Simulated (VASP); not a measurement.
**Si62Sn (a cell with a defect): relaxation of the atoms with PBE**

The system is Si62Sn (a cell with a defect).

```
CELL_PARAMETERS angstrom
10.86000 0.00000 0.00000
0.00000 10.86000 0.00000
0.00000 0.00000 10.86000
ATOMIC_POSITIONS crystal
Si 0.50028 0.00178 0.99796
Si 0.63049 0.12065 0.12578
Si 0.75083 0.24455 0.99738
Si 0.74578 0.99953 0.24615
Si 0.87703 0.12679 0.37332
Si 0.00087 0.00213 0.00230
Si 0.12790 0.12185 0.11984
Si 0.24615 0.24998 0.99517
Si 0.37781 0.37374 0.12800
Si 0.49917 0.50095 0.99920
Si 0.62499 0.62273 0.12483
Si 0.74733 0.74712 0.00117
Si 0.87366 0.87684 0.12403
Si 0.24930 0.99990 0.25288
Si 0.37720 0.12768 0.37373
Si 0.49386 0.25186 0.24877
Si 0.62773 0.37907 0.37466
Si 0.74805 0.50073 0.24836
Si 0.87522 0.62636 0.37453
Si 0.49772 0.00168 0.50347
Si 0.62349 0.12738 0.62566
Si 0.75053 0.25184 0.49835
Si 0.87120 0.37590 0.62578
Si 0.74812 0.00047 0.75179
Si 0.87558 0.11985 0.87273
Si 0.99792 0.49834 0.99367
Si 0.12680 0.62273 0.12543
Si 0.25218 0.74719 0.00282
Si 0.37669 0.87198 0.12180
Si 0.12495 0.37071 0.37728
Si 0.24878 0.50273 0.25367
Si 0.37019 0.62665 0.37584
Si 0.49776 0.75186 0.25467
Si 0.62359 0.87875 0.37676
Si 0.00354 0.00738 0.49681
Si 0.12895 0.12660 0.62184
Si 0.25254 0.25512 0.50400
Si 0.37948 0.37248 0.62255
Si 0.50238 0.49984 0.50216
Si 0.62400 0.62646 0.61754
Si 0.74867 0.75220 0.50026
Si 0.87569 0.87276 0.62339
Si 0.24824 0.00290 0.74826
Si 0.37169 0.12369 0.87698
Si 0.49902 0.25311 0.75193
Si 0.62349 0.37252 0.87551
Si 0.74945 0.50018 0.75045
Si 0.87702 0.62529 0.87330
Si 0.00161 0.74837 0.24713
Si 0.12280 0.87379 0.37336
Si 0.99806 0.50070 0.49926
Si 0.12949 0.62257 0.63073
Si 0.24740 0.75043 0.49759
Si 0.37144 0.86850 0.63049
Si 0.99906 0.25194 0.74914
Si 0.12744 0.37290 0.87760
Si 0.24856 0.49361 0.75067
Si 0.37776 0.62278 0.87721
Si 0.50509 0.74763 0.74472
Si 0.62188 0.87347 0.88061
Si 0.99886 0.74841 0.75423
Si 0.12020 0.87241 0.87445
Sn 0.87393 0.37478 0.12830
```

- Program: VASP 6.6.1
- Task: relaxation of the atoms
- Functional: PBE
- Potentials or basis: VASP PAW PBE potentials, release 64 (Si, Sn_d)
- Cutoff: 520 eV
- k mesh: 1 × 1 × 1
- Occupations: fermi-dirac, width 0.05 eV
- Spin: collinear spin
- Dipole correction: no
- Charge: -1
- Further INCAR settings: LREAL = Auto; ALGO = Normal; EDIFF = 1e-06; IBRION = 2; EDIFFG = -0.03; NSW = 80; NELECT = 263.0

```yaml
Energy_gained_by_relaxing: 36.2 meV/atom
Ionic_steps: 23
Largest_force_after_relaxing: 0.029 eV/Å
Net_moment: 0.00 μB per cell
Valence_electrons_inside_the_program's_atomic_spheres: Si 1.70, 1.67, 1.68, 1.69 (each value once); Sn 12.21
```

Forces in eV/Å, atoms in the order of the input:
```
Si  -0.007  0.009 -0.006
Si  -0.005 -0.011 -0.001
Si   0.012 -0.015 -0.008
Si  -0.007  0.015  0.006
Si   0.022  0.010 -0.009
Si  -0.009  0.007  0.001
Si  -0.006  0.009  0.017
Si  -0.015 -0.003  0.000
Si  -0.001  0.009 -0.006
Si   0.006 -0.008  0.011
Si   0.009 -0.002  0.007
Si   0.004  0.007  0.003
Si  -0.012  0.001 -0.014
Si  -0.001 -0.003  0.001
Si   0.008  0.012  0.000
Si   0.005  0.000 -0.010
Si  -0.004  0.002  0.006
Si   0.009 -0.003  0.006
Si  -0.003  0.011 -0.006
Si   0.000 -0.001  0.004
Si   0.015  0.018  0.001
Si  -0.004 -0.007 -0.006
Si  -0.014  0.002  0.005
Si  -0.002  0.005 -0.005
Si   0.009 -0.003 -0.002
Si   0.007 -0.009 -0.006
Si   0.009  0.009 -0.007
Si  -0.002 -0.002  0.001
Si  -0.001 -0.012  0.003
Si  -0.009 -0.017  0.005
Si  -0.008 -0.003 -0.002
Si  -0.009 -0.014 -0.007
Si   0.001  0.003 -0.003
Si   0.004  0.006 -0.010
Si   0.005  0.003  0.005
Si  -0.001  0.009  0.003
Si   0.002  0.011  0.003
Si   0.023  0.011  0.005
Si  -0.009 -0.004 -0.001
Si  -0.002  0.014  0.002
Si   0.007  0.011 -0.012
Si   0.004 -0.015  0.003
Si   0.002 -0.002  0.015
Si   0.006  0.009  0.015
Si   0.013  0.021  0.011
Si   0.001  0.010  0.009
Si   0.004 -0.018 -0.006
Si  -0.006 -0.014  0.016
Si   0.009  0.007 -0.009
Si  -0.008 -0.013  0.000
Si  -0.003 -0.009 -0.016
Si  -0.004 -0.008  0.010
Si   0.004 -0.009  0.003
Si  -0.002  0.001  0.012
Si  -0.006  0.004 -0.014
Si   0.007 -0.006 -0.003
Si  -0.010 -0.002 -0.012
Si   0.013 -0.009 -0.001
Si  -0.015  0.012 -0.022
Si  -0.015 -0.006 -0.004
Si  -0.012 -0.007  0.015
Si  -0.015 -0.014  0.004
Sn   0.009 -0.005 -0.003
```

Step by step:
| step | energy change (eV) | largest force (eV/Å) | pressure (GPa) |
| --- | --- | --- | --- |
| 1 | 0.0000 | 2.8232 | 4.32 |
| 2 | -1.5215 | 1.1480 | 3.89 |
| 3 | -1.5238 | 1.1141 | 3.89 |
| 4 | -1.7021 | 0.7681 | 3.78 |
| 5 | -1.7458 | 0.5384 | 3.71 |
| 6 | -1.8178 | 0.4384 | 3.64 |
| 7 | -1.8456 | 0.3196 | 3.57 |
| 8 | -1.9108 | 0.3167 | 3.49 |
| 9 | -1.9180 | 0.5035 | 3.25 |
| 10 | -1.9493 | 0.3317 | 3.36 |
| 11 | -1.9977 | 0.2725 | 3.28 |
| 12 | -2.0733 | 0.2949 | 3.09 |
| 13 | -2.1317 | 0.2657 | 3.03 |
| 14 | -2.1564 | 0.2936 | 3.00 |
| 15 | -2.1998 | 0.2878 | 2.98 |
| 16 | -2.2123 | 0.3072 | 2.98 |
| 17 | -2.2458 | 0.2030 | 3.01 |
| 18 | -2.2468 | 0.1937 | 3.02 |
| 19 | -2.2659 | 0.1170 | 3.03 |
| 20 | -2.2695 | 0.1134 | 3.04 |
| 21 | -2.2779 | 0.0615 | 3.05 |
| 22 | -2.2781 | 0.0543 | 3.05 |
| 23 | -2.2804 | 0.0295 | 3.06 |

Final structure:
```
CELL_PARAMETERS angstrom
10.86000 0.00000 0.00000
0.00000 10.86000 0.00000
0.00000 0.00000 10.86000
ATOMIC_POSITIONS crystal
Si 0.49800 0.99872 0.99749
Si 0.62148 0.12302 0.12444
Si 0.75635 0.24385 0.00754
Si 0.74650 0.99795 0.24871
Si 0.86575 0.13449 0.36536
Si 0.99873 0.99819 0.99644
Si 0.11527 0.13437 0.11618
Si 0.25155 0.25105 0.99648
Si 0.37463 0.37514 0.12459
Si 0.50187 0.49833 0.00076
Si 0.63014 0.61912 0.12686
Si 0.75149 0.74743 0.00132
Si 0.87480 0.87502 0.12475
Si 0.24215 0.00749 0.24513
Si 0.37016 0.12764 0.37193
Si 0.49882 0.25063 0.24950
Si 0.62170 0.37563 0.37688
Si 0.75693 0.49251 0.25638
Si 0.87366 0.62763 0.37724
Si 0.49562 0.00148 0.49739
Si 0.62147 0.12387 0.62474
Si 0.74633 0.25103 0.50188
Si 0.87477 0.37513 0.62477
Si 0.74756 0.99889 0.74816
Si 0.87351 0.12332 0.87242
Si 0.00591 0.49288 0.00725
Si 0.12635 0.62789 0.12448
Si 0.25045 0.75198 0.99782
Si 0.37262 0.87716 0.12406
Si 0.11526 0.38360 0.36488
Si 0.25176 0.50338 0.24877
Si 0.37508 0.62816 0.37539
Si 0.50005 0.74957 0.24835
Si 0.62191 0.87431 0.37523
Si 0.99491 0.00756 0.49198
Si 0.12119 0.12775 0.62068
Si 0.24146 0.25401 0.49204
Si 0.37174 0.37530 0.62235
Si 0.49761 0.50199 0.50113
Si 0.62478 0.62396 0.62765
Si 0.74699 0.75133 0.50159
Si 0.87380 0.87733 0.62246
Si 0.24796 0.00193 0.74507
Si 0.37470 0.12421 0.87161
Si 0.49937 0.25068 0.74936
Si 0.62983 0.37217 0.87964
Si 0.75142 0.49852 0.75233
Si 0.87763 0.61999 0.87980
Si 0.99872 0.75038 0.24972
Si 0.12178 0.87942 0.37177
Si 0.99889 0.50314 0.50163
Si 0.12553 0.62805 0.62467
Si 0.24787 0.75433 0.49764
Si 0.37431 0.87548 0.62389
Si 0.99892 0.25066 0.74982
Si 0.12658 0.37603 0.87213
Si 0.25092 0.50235 0.74811
Si 0.37664 0.62482 0.87550
Si 0.49936 0.75040 0.74987
Si 0.62560 0.87264 0.87548
Si 0.99896 0.75029 0.74940
Si 0.12554 0.87525 0.87149
Sn 0.93525 0.31428 0.18591
```

Levels at points of the mesh, in eV from the Fermi level:
Spin up:
| k point | band 129 | band 130 | band 131 | band 132 | band 133 | band 134 | band 135 | band 136 |
| --- | --- | --- | --- | --- | --- | --- | --- | --- |
| (0.00, 0.00, 0.00) | -1.02 | -0.76 | -0.02 | -0.02 | 0.11 | 0.11 | 0.16 | 0.19 |
Spin down:
| k point | band 128 | band 129 | band 130 | band 131 | band 132 | band 133 | band 134 | band 135 | band 136 | band 137 |
| --- | --- | --- | --- | --- | --- | --- | --- | --- | --- | --- |
| (0.00, 0.00, 0.00) | -1.02 | -1.02 | -0.76 | -0.02 | -0.02 | 0.11 | 0.11 | 0.16 | 0.19 | 0.26 |

Run time: 38 min on 1 × NVIDIA H100 80GB with 1 thread of AMD EPYC 7R13 Processor (Zen 3), on a shared host, peak memory 2 GiB.

Caveat: the k points lie up to 0.58 Å⁻¹ apart; the cell carries a net charge on a neutralising background, which shifts energy and pressure; the cell is charged against a uniform background, so pressure and absolute levels hang on convention; spin-orbit coupling is left out, which moves the levels of the heavy elements.
